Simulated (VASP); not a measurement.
# ZrRh2 in VASP: single point with PBE

Aim: the single point of ZrRh2 with PBE.

Program: VASP 6.6.1. These are calculated values, not measurements. Logs are shortened: lines on timing, memory, paths and dates and some standing lists are left out, and cuts for length are marked.

## (1) The cell of the first run

The typed cell holds 6 atoms: a = 3.131 Å, b = 4.280 Å, c = 7.656 Å, α = 89.53°, β = 89.99°, γ = 89.97°.

## (2) Single point, PBE

Input file INCAR:

```
SYSTEM = ZrRh2
ALGO = Normal
EDIFF = 1E-6
ENCUT = 500
GGA = PE
GGA_COMPAT = .False.
ISIF = 2
ISMEAR = 0
LASPH = .True.
LCHARG = .False.
LREAL = .False.
LWAVE = .False.
NBANDS = 51
NELM = 120
PREC = Accurate
SIGMA = 0.1
```

Input file KPOINTS:

```
k-points
0
Gamma
  8 6 4
  0 0 0
```

Input file POSCAR:

```
ZrRh2
1.0
   -0.0001989692     -0.0008636422     -3.1314399695
    2.1236058073     -3.7158451745     -0.0015061570
   -6.6163111992     -3.8528669792      0.0000249372
Zr Rh
2 4
Direct
   -0.0000202888      1.0001327497      1.0000024526
    0.0000233066      0.4998778044      0.4999987479
    0.4999820560      0.4990685500      0.8351492085
    0.5000169729     -0.0009597199      0.3351425066
    0.5000161221      1.0008884637      0.6648545729
    0.4999818312      0.5009921521      0.1648525113
```

Potentials or basis: VASP PAW PBE potentials, release 64 (Zr_sv, Rh_pv).

Command:

```console
$ cat potpaw_PBE.64/Zr_sv/POTCAR potpaw_PBE.64/Rh_pv/POTCAR > POTCAR
$ mpirun -np 1 vasp_std > vasp.out
```

OUTCAR:

```text
SYSTEM = ZrRh2
   EDIFF = 1E-6
   ENCUT = 500
   GGA = PE
   ISIF = 2
   ISMEAR = 0
   LASPH = .True.
   LREAL = .False.
   NELM = 120
   PREC = Accurate

 ion  position               nearest neighbor table
   1  1.000  0.000  0.000-   3 2.93   6 2.93   3 2.93   6 2.93   6 2.95   3 2.95   6 2.95   3 2.95
                             4 3.01   5 3.01   5 3.01   4 3.01
   2  0.000  0.500  0.500-   5 2.93   4 2.93   5 2.93   4 2.93   4 2.95   5 2.95   4 2.95   5 2.95
                             6 3.01   3 3.01   3 3.01   6 3.01
   3  0.500  0.499  0.835-   5 2.50   5 2.51   6 2.52   1 2.93   1 2.93   1 2.95   1 2.95   2 3.01
                             2 3.01
   4  0.500  0.999  0.335-   6 2.50   6 2.51   5 2.52   2 2.93   2 2.93   2 2.95   2 2.95   1 3.01
                             1 3.01
   5  0.500  0.001  0.665-   3 2.50   3 2.51   4 2.52   2 2.93   2 2.93   2 2.95   2 2.95   1 3.01
                             1 3.01
   6  0.500  0.501  0.165-   4 2.50   4 2.51   3 2.52   1 2.93   1 2.93   1 2.95   1 2.95   2 3.01
                             2 3.01

  LATTYP: Found a triclinic cell.
 ALAT       =     4.2798608919
 B/A-ratio  =     2.0423540364
 C/A-ratio  =     0.7316686626
 COS(alpha) =     0.0001073078
 COS(beta)  =     0.0005598416
 COS(gamma) =     0.4825148311

  Lattice vectors:

 A1 = (  -2.1236058073,   3.7158451745,   0.0015061570)
 A2 = (  -8.7399170065,  -0.1370218047,   0.0015310942)
 A3 = (   0.0001989692,   0.0008636422,   3.1314399695)

Analysis of symmetry for initial positions (statically):
=====================================================================
 Subroutine PRICEL returns:
 Original cell was already a primitive cell.

 Routine SETGRP: Setting up the symmetry group for a
 triclinic supercell.

 Subroutine GETGRP returns: Found  1 space group operations
 (whereof  1 operations were pure point group operations)
 out of a pool of  2 trial point group operations.

The static configuration has the point symmetry C_1 .

Analysis of symmetry for dynamics (positions and initial velocities):
=====================================================================
 Subroutine PRICEL returns:
 Original cell was already a primitive cell.

 Routine SETGRP: Setting up the symmetry group for a
 triclinic supercell.

 Subroutine GETGRP returns: Found  1 space group operations
 (whereof  1 operations were pure point group operations)
 out of a pool of  2 trial point group operations.

The dynamic configuration has the point symmetry C_1 .

[... 109 lines left out ...]
   NSW    =      0    number of steps for IOM
   IBRION =     -1    ionic relax: 0-MD 1-quasi-New 2-CG
   NFREE  =      0    steps in history (QN), initial steepest desc. (CG)
   ISIF   =      2    stress and relaxation
   ISYM   =      2    0-nonsym 1-usesym 2-fastsym
   POTIM  = 0.5000    time-step for ionic-motion
   TEBEG  =    0.0;   TEEND  =   0.0 temperature during run
   PSTRESS=    0.0 pullay stress
   NELECT =      84.0000    total number of electrons
   NUPDOWN=      -1.0000    fix difference up-down
   EMIN   =  10.00;   EMAX   =-10.00  energy-range for DOS
   EFERMI =   0.00;   METHOD = LEGACY
   ISMEAR =     0;   SIGMA  =   0.10  broadening in eV -4-tet -1-fermi 0-gaus
   EFERMI_NEDOS =   21; number of points for ismear=-14 and -15
   IALGO  =     38    algorithm
   IMIX   =      4    mixing-type and parameters
     AMIX     =   0.40;   BMIX     =  1.00
     AMIX_MAG =   1.60;   BMIX_MAG =  1.00
  volume/ion in A,a.u.               =      17.10       115.41
  Fermi-wavevector in a.u.,A,eV,Ry     =   1.531465  2.894049 31.910886  2.345384
  Thomas-Fermi vector in A             =   2.638806
   LORBIT       =      0    0 simple, 1 ext, 2 COOP (PROOUT), +10 PAW based schemes
   GGA     = PE    functional components
   LHFCALC =     F    Hartree Fock is set to
   AEXX    =    0.0000 exact exchange contribution
   IVDW    =     0    specifies the selected vdW correction
   LEPSILON=     F    determine dielectric tensor
   LRPA    =     F    only Hartree local field effects (RPA)
 non-spin polarized calculation
 Gauss-broadening in eV      SIGMA  =   0.10
  energy-cutoff  :      500.00
  volume of cell :      102.61
 maximum number of plane-waves:      2636
   NGX = 11   NGY = 15   NGZ = 27

 number of electron      83.9999974 magnetization

 Free energy of the ion-electron system (eV)
  ---------------------------------------------------
  ext. energy  EPLUGINS =         0.00000000
  ---------------------------------------------------
  free energy    TOTEN  =       -48.80620833 eV

  energy without entropy =      -48.78319565  energy(sigma->0) =      -48.79470199

 E-fermi :  10.4282     XC(G=0): -12.6054

 val. band max:       10.4243137749   @ k =   0.2500   0.5000   0.2500
 cond. band min:      10.4300878986   @ k =  -0.0000   0.3333   0.0000
 fundamental gap:      0.0057741237
 Fermi energy:        10.4281549272

 k-point     1 :       0.0000    0.0000    0.0000
  band No.  band energies     occupation
      1     -38.8566      2.00000
      2     -38.8506      2.00000
      3     -36.3916      2.00000
      4     -36.3520      2.00000
      5     -36.3313      2.00000
      6     -36.1788      2.00000
[... 1285 lines left out ...]
     50      12.9392      0.00000
     51      13.4362      0.00000

 [... further k-points ...]

------------------------ aborting loop because EDIFF is reached ----------------------------------------

  FORCE on cell =-STRESS in cart. coord.  units (eV):
  Direction    XX          YY          ZZ          XY          YZ          ZX
  --------------------------------------------------------------------------------------
  -------------------------------------------------------------------------------------
  Total        0.0001139      0.0676032      0.0708919     -0.0539519     -0.0083985      0.0015761
  in kB        0.0017793      1.0555901      1.1069405     -0.8424308     -0.1311380      0.0246103
  external PRESSURE =       0.7214366 kB  Pullay stress =       0.0000000 kB

 VOLUME and BASIS-vectors are now :
 -----------------------------------------------------------------------------
  energy-cutoff  :      500.00
  volume of cell :      102.61
      direct lattice vectors                 reciprocal lattice vectors
    -0.000198969 -0.000863642 -3.131439970    -0.000057458  0.000096603 -0.319341926
     2.123605807 -3.715845175 -0.001506157     0.117583196 -0.201918992  0.000048218
    -6.616311199 -3.852866979  0.000024937    -0.113401502 -0.064808978  0.000025080

 POSITION                                       TOTAL-FORCE (eV/Angst)
 -----------------------------------------------------------------------------------
      0.00007     -0.00137     -3.13138        -0.000259      0.000556     -0.000123
     -2.24660     -3.78390     -0.00081         0.000203     -0.000339      0.000183
     -4.46588     -5.07261     -1.56639        -0.009852     -0.007318     -0.000144
     -0.09594     -5.00397     -1.56727        -0.008607     -0.011131     -0.000070
     -4.39710     -2.56533     -1.56576         0.010540      0.007306      0.000114
     -0.02691     -2.49720     -1.56641         0.007976      0.010927      0.000041
 -----------------------------------------------------------------------------------
    total drift:                               -0.000050     -0.000005      0.000000

  FREE ENERGIE OF THE ION-ELECTRON SYSTEM (eV)
  ---------------------------------------------------
  free  energy   TOTEN  =       -48.8062083348 eV

  energy  without entropy=      -48.7831956533  energy(sigma->0) =      -48.79470199
```

stdout:

```text
POSCAR found type information on POSCAR ZrRh
 POSCAR found :  2 types and       6 ions
 scaLAPACK will be used
 LDA part: xc-table for (Slater+PW92), standard interpolation
 POSCAR, INCAR and KPOINTS ok, starting setup
 FFT: planning ... GRIDC
 FFT: planning ... GRID_SOFT
 FFT: planning ... GRID
 WAVECAR not read
 entering main loop
```

Wall time 11 min (1 thread of AMD EPYC 7R13, shared host); peak memory 0.46 GiB.

What came out:

- Free energy: -48.8062 eV
- Pressure: 0.1 GPa
- Largest force: 0.014 eV/Å
- Band gap on the k mesh: zero (bands 42 and 43 overlap by 0.94 eV)

Forces on the atoms (eV/Å):
```
Zr   0.000  0.001  0.000
Zr   0.000  0.000  0.000
Rh  -0.010 -0.007  0.000
Rh  -0.009 -0.011  0.000
Rh   0.011  0.007  0.000
Rh   0.008  0.011  0.000
```

Stress tensor (GPa, compression positive):
```
 0.00 -0.08  0.00
-0.08  0.11 -0.01
 0.00 -0.01  0.11
```
